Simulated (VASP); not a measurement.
## CoO: single point with PBE+U

Crystal: CoO.

```
CELL_PARAMETERS angstrom
1.43165 0.82657 2.32029
-1.43165 0.82657 2.32029
0.00000 -1.65313 2.32029
ATOMIC_POSITIONS crystal
Co 0.00000 0.00000 0.00000
O 0.50000 0.50000 0.50000
```

```
Program             : VASP 6.6.1
Task                : single point
Functional          : PBE
Potentials or basis : VASP PAW PBE potentials, release 64 (Co, O)
Cutoff              : 520 eV
k mesh              : 12 × 12 × 12
Occupations         : gaussian, width 0.02 eV
Spin                : no spin polarisation
Hubbard terms       : Co d U = 3.32 eV
```

| Property | Result |
| --- | --- |
| Pressure | 9.4 GPa |
| Band gap on the k mesh | zero (an odd number of electrons rules out a gap without spin polarisation) |

Stress tensor (GPa, compression positive):
```
 8.97  0.00  0.00
 0.00  8.97  0.00
 0.00  0.00 10.22
```

Levels at points of the mesh, in eV from the Fermi level:
| k point | band 5 | band 6 | band 7 | band 8 | band 9 | band 10 |
| --- | --- | --- | --- | --- | --- | --- |
| (0.00, 0.00, 0.00) | -3.44 | -3.44 | -3.40 | -1.26 | -1.26 | 2.14 |
| (0.50, 0.00, 0.00) | -2.21 | -2.17 | -1.69 | 1.95 | 1.97 | 5.62 |
| (0.50, 0.50, 0.00) | -4.71 | -1.94 | -1.94 | -0.70 | 0.08 | 7.54 |
| (0.50, 0.50, 0.50) | -2.18 | -2.18 | -1.66 | 1.98 | 1.98 | 5.55 |

Eigenvalues of the final occupation matrices:
```tsv
site	spin	trace	eigenvalues
site 1 d	1	3.76	0.43 0.43 0.96 0.96 0.96
site 1 d	2	3.76	0.43 0.43 0.96 0.96 0.96
```

Wall time 58 s on 1 thread of Intel Xeon 8259CL, on a shared host, peak memory 0.18 GiB.

Caveat: the cell stands under pressure; an odd number of electrons without spin polarisation forces a metal; a magnetic or distorted state may lie lower; the run has no spin polarisation; U without spin polarisation on a metal has little footing. Spin polarisation is off, so any magnetic state and its effect on volume and gap are missing.
